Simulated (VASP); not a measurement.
# BaHgI4 (P-6m2) in VASP: a series of runs, part 2 of 2

VASP 6.6.1. The steps go on from the part before.

### Step 3. Relaxation of cell and atoms, PBE

This run uses another cell than the first one, of 41.45 Å³/atom.

INCAR

```
SYSTEM = BaHgI4
  ALGO = Normal
  EDIFF = 1E-7
  EDIFFG = -0.08
  ENCUT = 500
  GGA = PE
  GGA_COMPAT = .FALSE.
  IBRION = 2
  ISIF = 3
  ISMEAR = 0
  LASPH = .TRUE.
  LCHARG = .FALSE.
  LREAL = .FALSE.
  LWAVE = .FALSE.
  NELM = 120
  NELMIN = 4
  NSW = 36
  PREC = Accurate
  SIGMA = 0.15
```

KPOINTS

```
k-points
0
G
  2 2 2
  0 0 0
```

POSCAR

```
BaHgI4
1.0
    7.0745701400      0.0000000000      0.0000000000
   -3.5372850700      6.1267574600      0.0000000000
    0.0000000000      0.0000000000      5.7378165900
Ba Hg I
1 1 4
Direct
    0.0000000000      0.0000000000      0.0000000000
    0.3333333300      0.6666666700      0.0000000000
    0.6666666700      0.3333333300      0.0000000000
    0.0038460000      0.5019230000      0.5000000000
    0.4980770000      0.5019230000      0.5000000000
    0.4980770000      0.9961540000      0.5000000000
```

Potentials or basis: VASP PAW PBE potentials, release 64 (Ba_sv, Hg, I).

Run with:

```console
cat potpaw_PBE.64/Ba_sv/POTCAR potpaw_PBE.64/Hg/POTCAR potpaw_PBE.64/I/POTCAR > POTCAR
mpirun -np 1 vasp_std > vasp.out
```

OUTCAR:

```text
SYSTEM = BaHgI4
   EDIFF = 1E-7
   EDIFFG = -0.08
   ENCUT = 500
   GGA = PE
   IBRION = 2
   ISIF = 3
   ISMEAR = 0
   LASPH = .TRUE.
   LREAL = .FALSE.
   NELM = 120
   NELMIN = 4
   NSW = 36
   PREC = Accurate

 ion  position               nearest neighbor table
   1  0.000  0.000  0.000-   2 4.08   3 4.08   2 4.08   3 4.08   3 4.08   2 4.08
   2  0.333  0.667  0.000-   6 3.51   6 3.51   4 3.51   4 3.51   5 3.51   5 3.51   1 4.08   1 4.08
                             1 4.08
   3  0.667  0.333  0.000-   6 3.54   6 3.54   4 3.54   4 3.54   5 3.54   5 3.54   1 4.08   1 4.08
                             1 4.08
   4  0.004  0.502  0.500-   6 3.50   5 3.50   2 3.51   2 3.51   3 3.54   3 3.54
   5  0.498  0.502  0.500-   6 3.50   4 3.50   2 3.51   2 3.51   3 3.54   3 3.54
   6  0.498  0.996  0.500-   4 3.50   5 3.50   2 3.51   2 3.51   3 3.54   3 3.54

  LATTYP: Found a hexagonal cell.
 ALAT       =     7.0745701400
 C/A-ratio  =     0.8110480886

  Lattice vectors:

 A1 = (   7.0745701400,   0.0000000000,   0.0000000000)
 A2 = (  -3.5372850700,   6.1267574600,   0.0000000000)
 A3 = (   0.0000000000,   0.0000000000,   5.7378165900)

Analysis of symmetry for initial positions (statically):
=====================================================================
 Subroutine PRICEL returns:
 Original cell was already a primitive cell.

 Routine SETGRP: Setting up the symmetry group for a
 hexagonal supercell.

 Subroutine GETGRP returns: Found 12 space group operations
 (whereof 12 operations were pure point group operations)
 out of a pool of 24 trial point group operations.

The static configuration has the point symmetry D_3h.

Analysis of symmetry for dynamics (positions and initial velocities):
=====================================================================
 Subroutine PRICEL returns:
 Original cell was already a primitive cell.

 Routine SETGRP: Setting up the symmetry group for a
 hexagonal supercell.

 Subroutine GETGRP returns: Found 12 space group operations
 (whereof 12 operations were pure point group operations)
 out of a pool of 24 trial point group operations.

The dynamic configuration has the point symmetry D_3h.

[... 110 lines left out ...]
   GGA     = PE    functional components
   LHFCALC =     F    Hartree Fock is set to
   AEXX    =    0.0000 exact exchange contribution
   IVDW    =     0    specifies the selected vdW correction
   LEPSILON=     F    determine dielectric tensor
   LRPA    =     F    only Hartree local field effects (RPA)
 conjugate gradient relaxation of ions
 non-spin polarized calculation
 Gauss-broadening in eV      SIGMA  =   0.15
  energy-cutoff  :      500.00
  volume of cell :      248.70
 maximum number of plane-waves:      6314
 NGX is ok and might be reduce to    54

--------------------------------------- Ionic step        1  -------------------------------------------

 number of electron      49.9999996 magnetization

 Free energy of the ion-electron system (eV)
  ---------------------------------------------------
  ext. energy  EPLUGINS =         0.00000000
  ---------------------------------------------------
  free energy    TOTEN  =       -10.01877269 eV

  energy without entropy =       -9.86799576  energy(sigma->0) =       -9.94338423

------------------------ aborting loop because EDIFF is reached ----------------------------------------

  FORCE on cell =-STRESS in cart. coord.  units (eV):
  Direction    XX          YY          ZZ          XY          YZ          ZX
  --------------------------------------------------------------------------------------
  -------------------------------------------------------------------------------------
  Total       -1.1235015     -1.1235015      7.1540923      0.0000000      0.0000000      0.0000000
  in kB       -7.2378039     -7.2378039     46.0879840      0.0000000      0.0000000      0.0000000
  external PRESSURE =      10.5374587 kB  Pullay stress =       0.0000000 kB
[... 101 lines left out ...]
  FREE ENERGIE OF THE ION-ELECTRON SYSTEM (eV)
  ---------------------------------------------------
  free  energy   TOTEN  =       -11.0783191173 eV

  energy  without entropy=      -11.0141791410  energy(sigma->0) =      -11.04624913

[... ionic steps 4 to 7 ...]

--------------------------------------- Ionic step        8  -------------------------------------------

 number of electron      49.9999992 magnetization

------------------------ aborting loop because EDIFF is reached ----------------------------------------
[... 75 lines left out ...]
--------------------------------------- Ionic step       10  -------------------------------------------

 number of electron      50.0000014 magnetization

 Free energy of the ion-electron system (eV)
  ---------------------------------------------------
  ext. energy  EPLUGINS =         0.00000000
  ---------------------------------------------------
  free energy    TOTEN  =       -11.54090508 eV

  energy without entropy =      -11.47847893  energy(sigma->0) =      -11.50969200

 E-fermi :   3.6806     XC(G=0):  -7.7847

 val. band max:        3.1248501779   @ k =   0.0000   0.0000   0.5000
 cond. band min:       3.7271884600   @ k =   0.5000   0.0000   0.0000
 fundamental gap:      0.6023382822
 Fermi energy:         3.6805858619

 k-point     1 :       0.0000    0.0000    0.0000
  band No.  band energies     occupation
      1     -27.3356      2.00000
      2     -12.4567      2.00000
      3     -12.3672      2.00000
      4     -12.3672      2.00000
      5     -10.7352      2.00000
      6      -9.7329      2.00000
[... 154 lines left out ...]
  FREE ENERGIE OF THE ION-ELECTRON SYSTEM (eV)
  ---------------------------------------------------
  free  energy   TOTEN  =       -11.5409050799 eV

  energy  without entropy=      -11.4784789266  energy(sigma->0) =      -11.50969200

 reached required accuracy - stopping structural energy minimisation
```

CONTCAR:

```text
BaHgI4
   1.00000000000000
     6.5806199186341132   -0.0000000000000000    0.0000000000000000
    -3.2903099593170566    5.6989840205172158    0.0000000000000000
    -0.0000000000000000    0.0000000000000000    7.2435396400935241
  Ba              Hg              I
     1     1     4
Direct
     0.0000000000000000    0.0000000000000000    0.0000000000000000
     0.3333333300000021    0.6666666699999979    0.0000000000000000
     0.6666666699999979    0.3333333300000021    0.0000000000000000
     0.0003977269838558    0.5001988634919076    0.5000000000000000
     0.4998011365080587    0.5001988634919076    0.5000000000000000
     0.4998011365080924    0.9996022730161778    0.5000000000000000

  0.00000000E+00  0.00000000E+00  0.00000000E+00
  0.00000000E+00  0.00000000E+00  0.00000000E+00
  0.00000000E+00  0.00000000E+00  0.00000000E+00
  0.00000000E+00  0.00000000E+00  0.00000000E+00
  0.00000000E+00  0.00000000E+00  0.00000000E+00
  0.00000000E+00  0.00000000E+00  0.00000000E+00
```

Run time: 6.6 min. Hardware: 1 thread of Intel Xeon 8481C, shared host; peak memory 0.37 GiB.

Results:

| Quantity | Value |
| --- | --- |
| Free energy | -11.5409 eV |
| Relaxed volume | 45.28 Å³/atom |
| Relaxed cell | a = 6.581 Å, b = 6.581 Å, c = 7.244 Å, α = 90.00°, β = 90.00°, γ = 120.00° |
| Space group after relaxing (to 0.1 Å) | P-6m2 (No. 187) |
| Energy gained by relaxing | 253.7 meV/atom |
| Ionic steps | 10 |
| Pressure after relaxing | 0.0 GPa |
| Largest force after relaxing | 0.024 eV/Å |
| Band gap on the k mesh | zero (bands 25 and 26 overlap by 0.18 eV) |

Forces on the atoms (eV/Å):
```
Ba   0.000  0.000  0.000
Hg   0.000  0.000  0.000
I    0.000  0.000  0.000
I    0.021  0.012  0.000
I   -0.021  0.012  0.000
I    0.000 -0.024  0.000
```

The path:
```csv
step,energy change (eV),largest force (eV/Å),pressure (GPa),volume (Å³)
1,0.0000,0.0093,1.05,248.70
2,-0.4890,0.0009,0.09,258.28
3,-1.0595,0.0119,-0.88,271.28
4,-1.4360,0.2206,-1.08,294.45
5,-1.4359,0.2084,-1.11,292.96
6,-1.4643,0.0808,0.48,273.12
7,-1.4978,0.1612,-0.25,281.56
8,-1.5149,0.0171,-0.14,276.99
9,-1.5184,0.1328,-0.05,274.06
10,-1.5221,0.0240,0.00,271.65
```

Final structure:
```yaml
crystal:
  lattice:
    - [6.58062, 0.00000, 0.00000]
    - [-3.29031, 5.69898, 0.00000]
    - [0.00000, 0.00000, 7.24354]
  atoms:
    - { symbol: Ba, position: [0.00000, 0.00000, 0.00000] }
    - { symbol: Hg, position: [0.33333, 0.66667, 0.00000] }
    - { symbol: I, position: [0.66667, 0.33333, 0.00000] }
    - { symbol: I, position: [0.00040, 0.50020, 0.50000] }
    - { symbol: I, position: [0.49980, 0.50020, 0.50000] }
    - { symbol: I, position: [0.49980, 0.99960, 0.50000] }
```

Caveat: the k points lie up to 0.55 Å⁻¹ apart in the final cell; a cell axis changed by over 15 % at a fixed basis, so the end point is rough; spin-orbit coupling is left out, which moves the levels of the heavy elements.

The gap in the log of VASP goes by the Fermi energy; the results here count the filled bands.